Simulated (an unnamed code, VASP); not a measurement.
**One calculation of Cu, two programs**

INCAR

```
SYSTEM = Cu
  PREC = Accurate
  ENCUT = 520
  EDIFF = 1E-6
  ISMEAR = 0
  SIGMA = 0.15
  LREAL = .FALSE.
  LASPH = .TRUE.
  NELM = 60
  ALGO = Fast
  ISIF = 2
  LWAVE = .FALSE.
  LCHARG = .TRUE.
  GGA = PS
  LELF = .TRUE.
  LVHAR = .TRUE.
  NBANDS = 12
```

Contents of KPOINTS:

```
regular mesh
0
G
  22 22 22
  0 0 0
```

Contents of POSCAR:

```
Cu
1.0
   -0.0831136094      1.9598064388      1.7816422171
    1.6034779954     -0.0831136094      1.7816422171
    1.5203643860      1.8766928294      0.0000000000
Cu
1
Direct
    0.0000000000      0.0000000000      0.0000000000
```

Input for the unnamed code:

```yaml
crystal:
  lattice:
    - [-0.0831136094, 1.9598064388, 1.7816422171]
    - [1.6034779954, -0.0831136094, 1.7816422171]
    - [1.520364386, 1.8766928294, 0.0]
  atoms:
    - { symbol: Cu, position: [0.0, 0.0, 0.0] }
basis:
  ecutwfc: 520.0
kpoints:
  mp_grid: { grid: [22, 22, 22] }
hamiltonian:
  xc: pbesol
  pseudopotentials: { kind: paw, paw: { folder: soft_1 } }
scf:
  occupations: { method: gaussian, width: 0.15 }
output:
  forces: true
  stress: true
  eigenvalues: true
  write_density: true
  write_potential: true
  elf: true
  volumetric_format: npy
```

Change from the starting cell: engineering shear strain xy -0.0933, strain +e along x and -e along y -0.1000.

Alike in both runs: task single point; functional PBEsol; k mesh 22 × 22 × 22; occupations gaussian, width 0.15 eV; no spin polarisation.

```csv
,VASP,unnamed code
version,VASP 6.6.1,unnamed code
potentials or method,"VASP PAW PBE potentials, release 64 (Cu)","scalar-relativistic, plane waves, PAW"
plane-wave cutoff (eV),520,520
valence electrons in the cell,11,19
```

```csv
,VASP,unnamed code,unnamed code less VASP
gap on the k mesh at the Fermi level (eV),none,none,-
pressure (GPa),5.3,4.5,-0.78
"traceless stress, the component that is largest in VASP (GPa)",7.99,7.99,+0.005
```

VASP's potentials were made for PBE, not for PBEsol, and the unnamed code warns of the same on its side. A gap of «none» marks a metal or a gap that the smearing closes. With one functional, cell and mesh, what is left measures potentials, basis and numerics. VASP's potentials hold 11 valence electrons a cell and the unnamed code's 19, so a difference there can come from the potentials and not from the codes.

Run times:

- unnamed code: 98 s of wall time on 1 thread of an Arm Neoverse N1, started by `dft run input.yaml --threads 1 --pin off --max-ram 2048MiB --backend cpu --events-out ev --progress --plain --runs-dir out`.

Each time is that of a single run on a shared host, so it is rough. A time includes anything else that the run computed. The unnamed code was a development build.
